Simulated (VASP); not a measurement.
# CSO: single point with LDA

CSO:

```
CELL_PARAMETERS angstrom
3.29399 1.90179 2.02352
-3.29399 1.90179 2.02352
0.00000 -3.80357 2.02352
ATOMIC_POSITIONS crystal
C 0.79770 0.79770 0.79770
S 0.54100 0.54100 0.54100
O 0.99149 0.99149 0.99149
```

```
Program             : VASP 6.6.1
Task                : single point
Functional          : LDA
Potentials or basis : VASP PAW LDA potentials, release 64 (C, S, O)
Cutoff              : 600 eV
k mesh              : 6 × 6 × 6
Occupations         : gaussian, width 0.1 eV
Spin                : no spin polarisation
```

```yaml
Pressure: -2.2 GPa
Largest_force: 0.710 eV/Å
Band_gap_on_the_k_mesh: 4.79 eV (least direct gap 4.94 eV)
```

Forces on the atoms (eV/Å):
```
C    0.000  0.000  0.261
S    0.000  0.000  0.449
O    0.000  0.000 -0.710
```

Stress tensor (GPa, compression positive):
```
-1.04  0.00  0.00
 0.00 -1.04  0.00
 0.00  0.00 -4.61
```

Levels at points of the mesh, in eV from the valence-band top:
```csv
k point,band 4,band 5,band 6,band 7,band 8,band 9,band 10,band 11,band 12,band 13
"(0.00, 0.00, 0.00)",-4.16,-4.16,-4.00,-0.14,-0.14,4.87,4.87,5.30,8.57,11.51
"(0.50, 0.00, 0.00)",-4.75,-4.26,-4.17,-0.45,0.00,5.00,5.42,7.72,8.41,9.13
"(0.50, 0.50, 0.00)",-4.65,-4.26,-4.08,-0.19,-0.15,4.88,5.21,6.94,8.64,10.30
"(0.50, 0.50, 0.50)",-4.50,-4.50,-4.49,-0.51,-0.51,5.63,5.63,7.50,9.29,9.29
```

Wall time 24 s on 1 thread of Intel(R) Xeon(R) Processor (Emerald Rapids) (shared host), peak memory 0.19 GiB.

A k mesh can miss the band edges.
